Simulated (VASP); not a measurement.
# NbCSeS in VASP: single point with PBE+D3(BJ)

Aim: the single point of NbCSeS with PBE+D3(BJ).

Program: VASP 6.6.1. These are calculated values, not measurements. Logs are shortened: lines on timing, memory, paths and dates and some standing lists are left out, and cuts for length are marked.

### 1 The cell of the first run

The cell holds a slab with vacuum, 4 atoms: a = 3.377 Å, b = 3.377 Å, c = 20.243 Å, α = 90.00°, β = 90.00°, γ = 120.00°.

### 2 Single point, PBE+D3(BJ), collinear spin

Contents of INCAR:

```
ALGO = Normal
DIPOL = 0.5 0.5 0.343
EDIFF = 1E-6
ENCUT = 520
GGA = PE
IDIPOL = 3
ISIF = 2
ISMEAR = 0
ISPIN = 2
IVDW = 12
LASPH = True
LCHARG = False
LDIPOL = True
LMAXMIX = 4
LORBIT = 11
LREAL = False
LWAVE = False
MAGMOM = 0 0 0 2
NBANDS = 26
NELM = 150
PREC = Accurate
SIGMA = 0.1
```

Contents of KPOINTS:

```
k-points
0
Gamma
  9 9 1
```

Contents of POSCAR:

```
NbCSeS
1.0
    3.3773692121      0.0000000000      0.0000000000
   -1.6886846060      2.9248875357      0.0000000000
    0.0000000000      0.0000000000     20.2427109261
Nb S Se C
1 1 1 1
Direct
    0.0000000000      0.0000000000      0.2833078999
    0.3333333333      0.6666666667      0.3577935264
    0.3333333333      0.6666666667      0.1976019919
    0.6666666667      0.3333333333      0.5341533041
```

Potentials or basis: VASP PAW PBE potentials, release 64 (Nb_sv, S, Se, C).

Launch:

```
$ cat potpaw_PBE.64/Nb_sv/POTCAR potpaw_PBE.64/S/POTCAR potpaw_PBE.64/Se/POTCAR potpaw_PBE.64/C/POTCAR > POTCAR
$ mpirun -np 1 vasp_std > vasp.out
```

OUTCAR:

```text
EDIFF = 1E-6
   ENCUT = 520
   GGA = PE
   ISIF = 2
   ISMEAR = 0
   ISPIN = 2
   IVDW = 12
   LASPH = True
   LORBIT = 11
   LREAL = False
   NELM = 150
   PREC = Accurate
 IVDW          = 12

 ion  position               nearest neighbor table
   1  0.000  0.000  0.283-   2 2.46   2 2.46   2 2.46   3 2.61   3 2.61   3 2.61
   2  0.333  0.667  0.358-   1 2.46   1 2.46   1 2.46
   3  0.333  0.667  0.198-   1 2.61   1 2.61   1 2.61
   4  0.667  0.333  0.534-

  LATTYP: Found a hexagonal cell.
 ALAT       =     3.3773692121
 C/A-ratio  =     5.9936328115

  Lattice vectors:

 A1 = (   3.3773692121,   0.0000000000,   0.0000000000)
 A2 = (  -1.6886846060,   2.9248875357,   0.0000000000)
 A3 = (   0.0000000000,   0.0000000000,  20.2427109261)

Analysis of symmetry for initial positions (statically):
=====================================================================
 Subroutine PRICEL returns:
 Original cell was already a primitive cell.

 Routine SETGRP: Setting up the symmetry group for a
 hexagonal supercell.

 Subroutine GETGRP returns: Found  6 space group operations
 (whereof  6 operations were pure point group operations)
 out of a pool of 24 trial point group operations.

The static configuration has the point symmetry C_3v.

Analysis of symmetry for dynamics (positions and initial velocities):
=====================================================================
 Subroutine PRICEL returns:
 Original cell was already a primitive cell.

 Routine SETGRP: Setting up the symmetry group for a
 hexagonal supercell.

 Subroutine GETGRP returns: Found  6 space group operations
 (whereof  6 operations were pure point group operations)
 out of a pool of 24 trial point group operations.

The dynamic configuration has the point symmetry C_3v.

Analysis of structural, dynamic, and magnetic symmetry:
=====================================================================
 Subroutine PRICEL returns:
 Original cell was already a primitive cell.

 Routine SETGRP: Setting up the symmetry group for a
 hexagonal supercell.

 Subroutine GETGRP returns: Found  6 space group operations
 (whereof  6 operations were pure point group operations)
 out of a pool of 24 trial point group operations.

The overall configuration has the point symmetry C_3v.

 Subroutine INISYM returns: Found  6 space group operations
 (whereof  6 operations are pure point group operations),
 and found     1 'primitive' translations
[... 118 lines left out ...]
 Gauss-broadening in eV      SIGMA  =   0.10
  energy-cutoff  :      520.00
  volume of cell :      199.97
 maximum number of plane-waves:      5415
 NGX is ok and might be reduce to    28
   NGX = 13   NGY = 13   NGZ = 75

 dipolmoment           0.000000      0.000000     -0.004410 electrons x Angstroem

 number of electron      29.0000001 magnetization       1.9867084

 dipolmoment           0.000000      0.000000      0.034822 electrons x Angstroem

 Free energy of the ion-electron system (eV)
  ---------------------------------------------------
  ext. energy  EPLUGINS =         0.00000000
  ---------------------------------------------------
  free energy    TOTEN  =       -22.59328217 eV

  energy without entropy =      -22.57762018  energy(sigma->0) =      -22.58545117

 E-fermi :  -1.7678     XC(G=0):  -4.6741

 val. band max:       -1.8278168355   @ k =   0.3333   0.1111   0.0000
 cond. band min:      -1.7005706446   @ k =   0.2222   0.2222   0.0000
 fundamental gap:      0.1272461909
 Fermi energy:        -1.7678449274

 spin component 1

 k-point     1 :       0.0000    0.0000    0.0000
  band No.  band energies     occupation
      1     -56.7306      1.00000
      2     -32.8295      1.00000
      3     -32.6672      1.00000
      4     -32.6672      1.00000
      5     -15.3999      1.00000
      6     -14.2538      1.00000
[... 337 lines left out ...]
     25       8.1007      0.00000
     26       8.6318      0.00000
 Fermi energy:        -1.7678449274

 spin component 2

 k-point     1 :       0.0000    0.0000    0.0000
  band No.  band energies     occupation
      1     -56.7344      1.00000
      2     -32.8295      1.00000
      3     -32.6736      1.00000
      4     -32.6736      1.00000
      5     -15.4013      1.00000
      6     -14.2554      1.00000
[... 337 lines left out ...]
     25       8.1761      0.00000
     26       8.6478      0.00000

------------------------ aborting loop because EDIFF is reached ----------------------------------------

 vacuum level on the upper side and lower side of the slab       (xc-potential included)         0.335        -0.312

 Edisp (eV)   -1.08099

 E8    (eV) :    -0.4718

  FORCE on cell =-STRESS in cart. coord.  units (eV):
  Direction    XX          YY          ZZ          XY          YZ          ZX
  --------------------------------------------------------------------------------------
  -------------------------------------------------------------------------------------
  Total      -1.28306    -1.28306    -0.51511    -0.00000     0.00000    -0.00000
  in kB     -10.28020   -10.28020    -4.12717    -0.00000     0.00000    -0.00000
  external pressure =       -8.23 kB  Pullay stress =        0.00 kB

 VOLUME and BASIS-vectors are now :
 -----------------------------------------------------------------------------
  energy-cutoff  :      520.00
  volume of cell :      199.97
      direct lattice vectors                 reciprocal lattice vectors
     3.377369212  0.000000000  0.000000000     0.296088446  0.170946744  0.000000000
    -1.688684606  2.924887536  0.000000000     0.000000000  0.341893487  0.000000000
     0.000000000  0.000000000 20.242710926     0.000000000  0.000000000  0.049400498

 POSITION                                       TOTAL-FORCE (eV/Angst)
 -----------------------------------------------------------------------------------
      0.00000      0.00000      5.73492        -0.000000     -0.000000      0.100589
     -0.00000      1.94993      7.24271        -0.000000      0.000000      0.003419
     -0.00000      1.94993      4.00000         0.000000     -0.000000     -0.007469
      1.68868      0.97496     10.81271        -0.000000     -0.000000     -0.096539
 -----------------------------------------------------------------------------------
    total drift:                                0.000000     -0.000000     -0.000200

  FREE ENERGIE OF THE ION-ELECTRON SYSTEM (eV)
  ---------------------------------------------------
  free  energy   TOTEN  =       -23.6742730492 eV

  energy  without entropy=      -23.6586110669  energy(sigma->0) =      -23.66644206

 vacuum level on the upper side and lower side of the slab         4.469         3.837

 total charge

# of ion       s       p       d       tot
------------------------------------------
    1        2.161   6.037   2.374  10.572
    2        1.354   2.367   0.000   3.721
    3        1.475   2.347   0.048   3.871
    4        1.050   0.928   0.000   1.978
--------------------------------------------------
tot          6.040  11.679   2.422  20.141

 magnetization (x)

# of ion       s       p       d       tot
------------------------------------------
    1       -0.000  -0.000  -0.005  -0.005
    2        0.001  -0.003   0.000  -0.002
    3       -0.000   0.001  -0.000   0.001
    4        0.041   0.924   0.000   0.965
--------------------------------------------------
tot          0.042   0.921  -0.005   0.958
```

It took 3.2 min on 1 thread of Intel Xeon 6975P-C (Granite Rapids), shared host; peak memory 0.52 GiB.

Results:

* Free energy: -23.6743 eV
* Largest force: 0.101 eV/Å
* Net moment: 1.99 μB per cell
* Site moments: Nb -0.01; S -0.00; Se +0.00; C +0.96 μB
* Valence electrons inside the program's atomic spheres: Nb 10.57; S 3.72; Se 3.87; C 1.98
* Dispersion energy per atom: -0.270 eV

Forces in eV/Å, atoms in the order of the input:
```
Nb   0.000  0.000  0.101
S    0.000  0.000  0.003
Se   0.000  0.000 -0.007
C    0.000  0.000 -0.097
```

Levels at points of the mesh, in eV from the Fermi level:
Spin up:
```tsv
k point	band 12	band 13	band 14	band 15	band 16	band 17	band 18	band 19	band 20	band 21
(0.00, 0.00, 0.00)	-0.83	-0.83	-0.82	0.88	0.92	0.92	3.03	3.03	3.24	3.24
```
Spin down:
```tsv
k point	band 11	band 12	band 13	band 14	band 15	band 16
(0.00, 0.00, 0.00)	-1.52	-0.83	-0.83	0.72	2.00	3.03
```
